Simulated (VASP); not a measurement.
A run of VASP 6.6.1 is set up as follows.

POSCAR

```
Ti
1.0
    0.0000000000      1.9792500000      1.9792500000
    1.9792500000      0.0000000000      1.9792500000
    1.9792500000      1.9792500000      0.0000000000
Ti
1
Direct
    0.0000000000      0.0000000000      0.0000000000
```

INCAR.step1

```
ALGO     = Normal         # electronic algorithm
EDIFF    = 1E-4           # SCF threshold, eV
ENCUT    = 520            # plane-wave cutoff, eV
GGA      = PE             # functional
ISMEAR   = 0              # smearing method
LASPH    = True           # aspherical terms in the spheres
LCHARG   = False          # write CHGCAR
LREAL    = False          # projectors in reciprocal space
LWAVE    = True           # write WAVECAR
NBANDS   = 12             # bands
NELM     = 100            # most SCF steps
PREC     = Accurate       # precision mode
SIGMA    = 0.15           # smearing width, eV
```

Contents of INCAR.step2:

```
ALGO     = Normal         # electronic algorithm
EDIFF    = 1E-6           # SCF threshold, eV
ENCUT    = 520            # plane-wave cutoff, eV
ISIF     = 2              # what is computed and relaxed
ISMEAR   = 0              # smearing method
ISTART   = 1            
LASPH    = True           # aspherical terms in the spheres
LCHARG   = True           # write CHGCAR
LELF     = True           # ELF
LMIXTAU  = True         
LREAL    = False          # projectors in reciprocal space
LVHAR    = True         
LWAVE    = False          # write WAVECAR
METAGGA  = R2SCAN         # meta-GGA
NBANDS   = 12             # bands
NELM     = 100            # most SCF steps
PREC     = Accurate       # precision mode
SIGMA    = 0.15           # smearing width, eV
```

Contents of KPOINTS:

```
k-points
0
Gamma
  20 20 20
```

Potentials or basis: VASP PAW PBE potentials, release 64 (Ti_sv).

Launch:

```bash
$ cat potpaw_PBE.64/Ti_sv/POTCAR > POTCAR
$ cp INCAR.step1 INCAR
$ mpirun -np 1 vasp_std > vasp.out
$ cp INCAR.step2 INCAR
$ mpirun -np 1 vasp_std > vasp.out
```

Task: What does it give for the band gap on the k mesh?

Result: Zero (bands 6 and 7 overlap by 1.53 eV).

Task: Estimate the pressure.

Result: 15.6 GPa.

Caveat: the cell differs from its parent crystal (strain -0.025 along x and y, -0.025 along z); the cell stands under pressure; the PAW data sets were made with another functional, which shifts forces and pressure a little.

Cost: the r2SCAN single point behind this needed 3 min on one MPI rank of Intel Xeon Platinum 8375C (Ice Lake). The host was shared with other jobs, which can slow a run.
